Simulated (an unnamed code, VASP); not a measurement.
## TeWO in VASP and in the unnamed code

```
W O Te
1.0
     3.23642    0.00000    0.00000
    -1.61821    2.80282    0.00000
     0.00000    0.00000   30.64549
W O Te
1 1 1
Cartesian
  0.0000 1.8685 9.2965
  1.6182 0.9343 10.3380
  1.6182 0.9343 7.3655
```

Change from the starting cell: hydrostatic strain +2.0%.

Alike in both runs: task single point; functional HSE06; k mesh 6 × 6 × 1; no spin polarisation.

|  | VASP | unnamed code |
| --- | --- | --- |
| version | VASP 6.6.1 | unnamed code |
| potentials or method | VASP PAW PBE potentials, release 64 (W_sv, O, Te) | plane waves, PAW |
| plane-wave cutoff (eV) | 520 | 420 |
| occupations | gaussian, width 0.01 eV | fixed |
| valence electrons in the cell | 26 | 36 |

VASP gave:

| Quantity | Value |
| --- | --- |
| gap on the k mesh at the Fermi level (eV) | 1.05 |
| rms of the force components (eV/Å) | 0.136 |

Question: What did the unnamed code give for the same quantities?

Answer: gap on the k mesh at the Fermi level (eV): 1.06; rms of the force components (eV/Å): 0.124.

Atom by atom the forces differ by 0.054 eV/Å (rms over components). VASP's potentials hold 26 valence electrons a cell and the unnamed code's 36, so a difference there can come from the potentials and not from the codes. The unnamed code's warnings: stress exchange threshold loose, stress scf threshold loose.

Spin-orbit coupling is off throughout.

Run times:

- unnamed code: 209 s of wall time on 4 threads of an Intel Xeon at 2.5 GHz (Skylake/Cascade Lake), started by `dft run input.yaml --threads 4 --pin off --max-ram 5529MiB --backend cpu --events-out ev --progress --plain --runs-dir out`.

Each time is that of a single run on a shared host, so it is rough. A run may also have computed things that aren't shown. The unnamed code was a development build.
